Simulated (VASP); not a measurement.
Fe: single point with PBE

Fe:

```
CELL_PARAMETERS angstrom
-1.44300 1.44300 1.44300
1.44300 -1.44300 1.44300
1.44300 1.44300 -1.44300
ATOMIC_POSITIONS crystal
Fe 0.00000 0.00000 0.00000
```

- Program: VASP 6.6.1
- Task: single point
- Functional: PBE
- Potentials or basis: VASP PAW PBE potentials, release 64 (Fe)
- Cutoff: 520 eV
- k mesh: 13 × 13 × 13
- Occupations: fermi-dirac, width 0.05 eV
- Spin: no spin polarisation

```
Pressure               : -26.5 GPa
Band gap on the k mesh : zero (band 4 reaches 6.07 eV, above the bottom of band 5 at 4.46 eV)
```

Levels at points of the mesh, in eV from the Fermi level:
| k point | band 1 | band 2 | band 3 | band 4 | band 5 | band 6 | band 7 | band 8 |
| --- | --- | --- | --- | --- | --- | --- | --- | --- |
| (0.00, 0.00, 0.00) | -8.10 | -1.47 | -1.47 | -1.47 | -0.03 | -0.03 | 24.29 | 24.29 |

Run time: 8.9 s on 1 thread of Intel Xeon 6975P-C (shared host), peak memory 0.13 GiB.

Caveat: the run has no spin polarisation. Spin polarisation is off, so any magnetic state and its effect on volume and gap are missing.
